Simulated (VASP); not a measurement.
# Ga24BN24Cl3 in VASP: a series of runs

The runs below take Ga24BN24Cl3 through single point, with PBE+D3(BJ).

Everything below comes from runs of VASP 6.6.1. Logs are shortened: lines on timing, memory, paths and dates and some standing lists are left out, and cuts for length are marked.

**1. The cell of the first run**

The cell holds a slab with vacuum, 52 atoms: a = 9.567 Å, b = 10.370 Å, c = 19.182 Å, α = 90.00°, β = 90.00°, γ = 90.00°.

**2. Single point, PBE+D3(BJ)**

File INCAR:

```
  PREC = Accurate
  ENCUT = 520
  EDIFF = 1E-6
  ISMEAR = 0
  SIGMA = 0.03
  LREAL = Auto
  LASPH = T
  NELM = 120
  ALGO = Normal
  ISIF = 2
  LWAVE = F
  LCHARG = F
  GGA = PE
  IVDW = 12
  NBANDS = 260
  GGA_COMPAT = F
  NELMDL = -8
```

File KPOINTS:

```
Automatic mesh
0
Gamma
  1 1 1
```

File POSCAR:

```
Ga24BN24Cl3
1.0
    9.5670000000      0.0000000000      0.0000000000
    0.0000000000     10.3700000000      0.0000000000
    0.0000000000      0.0000000000     19.1823400000
Ga N B Cl
24 24 1 3
Direct
    0.1666670000      0.0000000000      0.1303280000
    0.0000000000      0.2500000000      0.1783190000
    0.0035336277      0.0043736918      0.2803710651
    0.1678111856      0.2672096707      0.3112009809
    0.1666670000      0.5000000000      0.1303280000
    0.0000000000      0.7500000000      0.1783190000
    0.0002504868      0.5027131268      0.2819889748
    0.1674474044      0.7668294531      0.3121044135
    0.5000000000      0.0000000000      0.1303280000
    0.3333330000      0.2500000000      0.1783190000
    0.3312870988      0.0055227295      0.2780651112
    0.4970032249      0.2637773147      0.3187935829
    0.5000000000      0.5000000000      0.1303280000
    0.3333330000      0.7500000000      0.1783190000
    0.3339717388      0.5029344544      0.2811353744
    0.4960841569      0.7569184268      0.3215564028
    0.8333330000      0.0000000000      0.1303280000
    0.6666670000      0.2500000000      0.1783190000
    0.6732757170      0.0062879715      0.2773340936
    0.8325238177      0.2676005900      0.3121035110
    0.8333330000      0.5000000000      0.1303280000
    0.6666670000      0.7500000000      0.1783190000
    0.6650026082      0.5022459767      0.2823647555
    0.8327479954      0.7655347806      0.3112797354
    0.1666670000      0.1885000000      0.1303280000
    0.0000000000      0.4385000000      0.1783190000
   -0.0001128440      0.1897947267      0.2809934873
    0.1674123842      0.4419956305      0.3221439990
    0.1666670000      0.6885000000      0.1303280000
    0.0000000000      0.9385000000      0.1783190000
    0.0005300384      0.6884959580      0.2812534692
    0.1694743335      0.9422629881      0.3211789433
    0.5000000000      0.1885000000      0.1303280000
    0.3333330000      0.4385000000      0.1783190000
    0.3338430576      0.1900125071      0.2775853653
    0.4988519831      0.4412425134      0.3232650020
    0.5000000000      0.6885000000      0.1303280000
    0.3333330000      0.9385000000      0.1783190000
    0.3338410642      0.6903019746      0.2790524759
    0.5048569002      0.9449506179      0.3256407423
    0.8333330000      0.1885000000      0.1303280000
    0.6666670000      0.4385000000      0.1783190000
    0.6645036373      0.1904213015      0.2814904325
    0.8330139195      0.4425537734      0.3223704084
    0.8333330000      0.6885000000      0.1303280000
    0.6666670000      0.9385000000      0.1783190000
    0.6628442395      0.6899011472      0.2829235229
    0.8364474507      0.9405169647      0.3166737320
    0.5079336173      0.9664370928      0.4025827373
    0.4072585167      0.8049685552      0.4395231033
    0.6728060979      0.9613841116      0.4505260816
    0.4169890428      1.1211178781      0.4320718683
```

Potentials or basis: VASP PAW PBE potentials, release 64 (Ga_d, N, B, Cl).

Run with:

```sh
$ cat potpaw_PBE.64/Ga_d/POTCAR potpaw_PBE.64/N/POTCAR potpaw_PBE.64/B/POTCAR potpaw_PBE.64/Cl/POTCAR > POTCAR
$ mpirun -np 1 vasp_gam > vasp.out
```

OUTCAR:

```text
PREC = Accurate
   ENCUT = 520
   EDIFF = 1E-6
   ISMEAR = 0
   LREAL = Auto
   LASPH = T
   NELM = 120
   ISIF = 2
   GGA = PE
   IVDW = 12
   NELMDL = -8
 IVDW          = 12

 ion  position               nearest neighbor table
   1  0.167  0.000  0.130-  38 1.95  30 1.95  25 1.95
   2  0.000  0.250  0.178-  25 1.95  41 1.95  26 1.95  27 2.07
   3  0.004  0.004  0.280-  48 1.87  32 1.88  27 1.92  30 2.07
   4  0.168  0.267  0.311-  28 1.82  27 1.89  35 1.89
   5  0.167  0.500  0.130-  34 1.95  26 1.95  29 1.95
   6  0.000  0.750  0.178-  29 1.95  45 1.95  30 1.95  31 2.07
   7  0.000  0.503  0.282-  28 1.88  44 1.88  31 1.93  26 2.10
   8  0.167  0.767  0.312-  32 1.83  31 1.89  39 1.89
   9  0.500  0.000  0.130-  38 1.95  46 1.95  33 1.95
  10  0.333  0.250  0.178-  25 1.95  33 1.95  34 1.95  35 2.00
  11  0.331  0.006  0.278-  32 1.87  35 1.91  40 2.00  38 2.04
  12  0.497  0.264  0.319-  36 1.84  35 1.91  43 1.91  52 2.74
  13  0.500  0.500  0.130-  34 1.95  42 1.95  37 1.95
  14  0.333  0.750  0.178-  29 1.95  37 1.95  38 1.95  39 2.03
  15  0.334  0.503  0.281-  36 1.88  28 1.89  39 1.94  34 2.08
  16  0.496  0.757  0.322-  39 1.88  47 1.89  40 1.95  50 2.47
  17  0.833  0.000  0.130-  46 1.95  30 1.95  41 1.95
[... 17 lines left out ...]
  35  0.334  0.190  0.278-   4 1.89  12 1.91  11 1.91  10 2.00
  36  0.499  0.441  0.323-  12 1.84  23 1.88  15 1.88
  37  0.500  0.688  0.130-  14 1.95  22 1.95  13 1.95
  38  0.333  0.938  0.178-   1 1.95   9 1.95  14 1.95  11 2.04
  39  0.334  0.690  0.279-  16 1.88   8 1.89  15 1.94  14 2.03
  40  0.505  0.945  0.326-  49 1.49  16 1.95  19 1.96  11 2.00
  41  0.833  0.188  0.130-  18 1.95   2 1.95  17 1.95
  42  0.667  0.438  0.178-  21 1.95  13 1.95  18 1.95  23 2.10
  43  0.665  0.190  0.281-  20 1.89  12 1.91  19 1.91  18 2.07
  44  0.833  0.443  0.322-  20 1.82   7 1.88  23 1.89
  45  0.833  0.688  0.130-  22 1.95   6 1.95  21 1.95
  46  0.667  0.938  0.178-  17 1.95   9 1.95  22 1.95  19 2.03
  47  0.663  0.690  0.283-  24 1.88  16 1.89  23 1.95  22 2.10
  48  0.836  0.941  0.317-  24 1.82  19 1.86   3 1.87
  49  0.508  0.966  0.403-  40 1.49  51 1.83  52 1.91  50 2.06
  50  0.407  0.805  0.440-  49 2.06  16 2.47
  51  0.673  0.961  0.451-  49 1.83
  52  0.417  0.121  0.432-  49 1.91  12 2.74

  LATTYP: Found a simple orthorhombic cell.
 ALAT       =     9.5670000000
 B/A-ratio  =     1.0839343577
 C/A-ratio  =     2.0050527856

  Lattice vectors:

 A1 = (   9.5670000000,   0.0000000000,   0.0000000000)
 A2 = (   0.0000000000,  10.3700000000,   0.0000000000)
 A3 = (   0.0000000000,   0.0000000000,  19.1823400000)

[... 207 lines left out ...]
   NFREE  =      0    steps in history (QN), initial steepest desc. (CG)
   ISIF   =      2    stress and relaxation
   ISYM   =      2    0-nonsym 1-usesym 2-fastsym
   POTIM  = 0.5000    time-step for ionic-motion
   TEBEG  =    0.0;   TEEND  =   0.0 temperature during run
   PSTRESS=    0.0 pullay stress
   NELECT =     456.0000    total number of electrons
   NUPDOWN=      -1.0000    fix difference up-down
   EMIN   =  10.00;   EMAX   =-10.00  energy-range for DOS
   EFERMI =   0.00;   METHOD = LEGACY
   ISMEAR =     0;   SIGMA  =   0.03  broadening in eV -4-tet -1-fermi 0-gaus
   EFERMI_NEDOS =   21; number of points for ismear=-14 and -15
   IALGO  =     38    algorithm
   IMIX   =      4    mixing-type and parameters
     AMIX     =   0.40;   BMIX     =  1.00
     AMIX_MAG =   1.60;   BMIX_MAG =  1.00
  volume/ion in A,a.u.               =      36.60       246.97
  Fermi-wavevector in a.u.,A,eV,Ry     =   1.016821  1.921513 14.067396  1.033924
  Thomas-Fermi vector in A             =   2.150186
   LORBIT       =      0    0 simple, 1 ext, 2 COOP (PROOUT), +10 PAW based schemes
   GGA     = PE    functional components
   LHFCALC =     F    Hartree Fock is set to
   AEXX    =    0.0000 exact exchange contribution
   IVDW    =    12    specifies the selected vdW correction
   LEPSILON=     F    determine dielectric tensor
   LRPA    =     F    only Hartree local field effects (RPA)
 non-spin polarized calculation
 Gauss-broadening in eV      SIGMA  =   0.03
  energy-cutoff  :      520.00
  volume of cell :     1903.08
 maximum number of plane-waves:     25614
 NGX is ok and might be reduce to    70
   NGX = 35   NGY = 39   NGZ = 71

 number of electron     455.9999942 magnetization

 Free energy of the ion-electron system (eV)
  ---------------------------------------------------
  ext. energy  EPLUGINS =         0.00000000
  ---------------------------------------------------
  free energy    TOTEN  =      -286.74869265 eV

  energy without entropy =     -286.74869265  energy(sigma->0) =     -286.74869265

 E-fermi :  -1.6553     XC(G=0):  -4.5384

 val. band max:       -1.8028194036   @ k =   0.0000   0.0000   0.0000
 cond. band min:      -0.9865362721   @ k =   0.0000   0.0000   0.0000
 fundamental gap:      0.8162831315
 Fermi energy:        -1.6553424559

 k-point     1 :       0.0000    0.0000    0.0000
  band No.  band energies     occupation
      1     -18.7567      2.00000
      2     -17.9803      2.00000
      3     -17.8103      2.00000
      4     -17.7015      2.00000
      5     -17.6263      2.00000
      6     -17.6014      2.00000
[... 232 lines left out ...]
    239       1.4328      0.00000
    240       1.5802      0.00000
 [bands above 240 left out]

------------------------ aborting loop because EDIFF is reached ----------------------------------------

 Edisp (eV)   -8.47009

 E8    (eV) :    -3.5426

  FORCE on cell =-STRESS in cart. coord.  units (eV):
  Direction    XX          YY          ZZ          XY          YZ          ZX
  --------------------------------------------------------------------------------------
  -------------------------------------------------------------------------------------
  Total      16.58808    -4.33966   -12.81739     0.06244    -6.37467     0.01539
  in kB      13.96531    -3.65351   -10.79081     0.05257    -5.36676     0.01296
  external pressure =       -0.16 kB  Pullay stress =        0.00 kB

 VOLUME and BASIS-vectors are now :
 -----------------------------------------------------------------------------
  energy-cutoff  :      520.00
  volume of cell :     1903.08
      direct lattice vectors                 reciprocal lattice vectors
     9.567000000  0.000000000  0.000000000     0.104525975  0.000000000  0.000000000
     0.000000000 10.370000000  0.000000000     0.000000000  0.096432015  0.000000000
     0.000000000  0.000000000 19.182340000     0.000000000  0.000000000  0.052131283

 POSITION                                       TOTAL-FORCE (eV/Angst)
 -----------------------------------------------------------------------------------
      1.59450      0.00000      2.50000        -0.179084      1.748345      1.634465
      0.00000      2.59250      3.42058         0.038196     -0.830987     -1.567394
      0.03381      0.04536      5.37817        -0.004717     -0.004699      0.026535
      1.60545      2.77096      5.96956        -0.001553      0.022315      0.005911
      1.59450      5.18500      2.50000         0.026123      1.629715      1.780185
      0.00000      7.77750      3.42058         0.059589     -0.912463     -1.506066
[... 44 lines left out ...]
      6.43674      9.96955      8.64214        -0.056596     -0.003369     -0.027081
      3.98933      1.25599      8.28815         0.018827     -0.040519     -0.012620
 -----------------------------------------------------------------------------------
    total drift:                                0.000655      0.000761      0.004688

  FREE ENERGIE OF THE ION-ELECTRON SYSTEM (eV)
  ---------------------------------------------------
  free  energy   TOTEN  =      -295.2187861812 eV

  energy  without entropy=     -295.2187861812  energy(sigma->0) =     -295.21878618
```

Run time: 18 min. Hardware: 1 thread of Intel Xeon 6975P-C (Granite Rapids), shared host; peak memory 1.6 GiB.

What came out:

```
Free energy                : -295.2188 eV
Largest force              : 2.432 eV/Å
Band gap on the k mesh     : 0.82 eV
Dispersion energy per atom : -0.163 eV
```

Forces on the atoms (eV/Å):
```
Ga  -0.179  1.748  1.634
Ga   0.038 -0.831 -1.567
Ga  -0.005 -0.005  0.027
Ga  -0.002  0.022  0.006
Ga   0.026  1.630  1.780
Ga   0.060 -0.912 -1.506
Ga   0.000 -0.001  0.025
Ga   0.005  0.019  0.000
Ga  -0.024  1.818  1.550
Ga   0.096 -0.739 -1.593
Ga  -0.018  0.001  0.016
Ga  -0.001  0.029  0.003
Ga  -0.012  1.623  1.774
Ga   0.085 -1.050 -1.507
Ga   0.003 -0.002  0.024
Ga  -0.004 -0.016 -0.010
Ga   0.205  1.709  1.717
Ga  -0.178 -0.727 -1.403
Ga   0.020  0.001  0.020
Ga  -0.002  0.019  0.003
Ga  -0.013  1.566  1.836
Ga  -0.198 -1.055 -1.354
Ga  -0.005 -0.005  0.024
Ga   0.005  0.026  0.001
N   -0.037 -0.604  0.518
N   -0.025 -0.252 -0.868
N    0.000 -0.006  0.017
N   -0.002 -0.019 -0.017
N   -0.046 -0.453  0.566
N    0.077 -0.283 -1.027
N   -0.002 -0.004  0.017
N   -0.002 -0.018 -0.016
N    0.071 -0.664  0.500
N    0.009 -0.232 -0.930
N   -0.001 -0.008  0.010
N    0.001 -0.008 -0.012
N    0.069 -0.419  0.561
N    0.275 -0.319 -0.588
N   -0.005  0.001  0.019
N   -0.006 -0.003 -0.022
N   -0.046 -0.602  0.596
N    0.005 -0.224 -0.827
N    0.003 -0.011  0.016
N    0.002 -0.019 -0.016
N   -0.040 -0.405  0.663
N   -0.217 -0.306 -0.697
N    0.005  0.001  0.018
N   -0.002 -0.019 -0.015
B    0.029  0.032  0.082
Cl   0.018  0.022 -0.010
Cl  -0.057 -0.003 -0.027
Cl   0.019 -0.041 -0.013
```

Levels at points of the mesh, in eV from the valence-band top:
```
           k point  band 224  band 225  band 226  band 227  band 228  band 229  band 230  band 231  band 232  band 233
(0.00, 0.00, 0.00)     -0.37     -0.31     -0.28     -0.25      0.00      0.82      1.60      1.85      1.90      1.96
```

Caveat: the k points lie up to 0.66 Å⁻¹ apart.

(Continued in part 2 of 2.)
